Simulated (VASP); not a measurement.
Wanted: the native input for a VASP 6.6.1 run.

- Task: single point
- Functional: LDA
- Potentials or basis: VASP PAW LDA potentials, release 64 (Ni)
- Cutoff: 520 eV
- k mesh: 24 × 24 × 24
- Occupations: gaussian, width 0.15 eV
- Spin: collinear spin, ferromagnetic start
- Starting moments: [0.375] μB
- Fixed moment: 0.375 μB
- Dipole correction: no
- Further INCAR settings: ALGO = Normal; EDIFF = 1e-06; NBANDS = 15

The structure of Ni lies in POSCAR:

```
Ni
1.0
    0.0000000000      1.7457037470      1.7457037470
    1.7457037470      0.0000000000      1.7457037470
    1.7457037470      1.7457037470      0.0000000000
Ni
1
Direct
    0.0000000000      0.0000000000      0.0000000000
```

One way to write it, as run:

INCAR

```
  PREC = Accurate
  ENCUT = 520
  EDIFF = 1E-6
  ISMEAR = 0
  SIGMA = 0.15
  LREAL = F
  LASPH = T
  NELM = 150
  ALGO = Normal
  ISIF = 2
  LWAVE = F
  LCHARG = F
  ISPIN = 2
  MAGMOM = 0.375
  LORBIT = 11
  NUPDOWN = 0.375
  LMAXMIX = 4
  NBANDS = 15
```

KPOINTS

```
regular mesh
0
Gamma
  24 24 24
```

Potentials or basis: VASP PAW LDA potentials, release 64 (Ni).

Launch:

```bash
$ cat potpaw_LDA.64/Ni/POTCAR > POTCAR
$ mpirun -np 1 vasp_std > vasp.out
```

It gave:

```yaml
Pressure: -13.4 GPa
Net_moment: 0.38 μB per cell
Site_moments: Ni +0.38 μB
Valence_electrons_inside_the_program's_atomic_spheres: Ni 9.36
```

Caveat: the cell stands under tension; the total moment is fixed, so each spin has its own Fermi level and the state may be an excited one.

Wall time 100 s on 1 thread of Oxide Virtual Turin-like Processor, with other jobs on the host, peak memory 0.16 GiB.
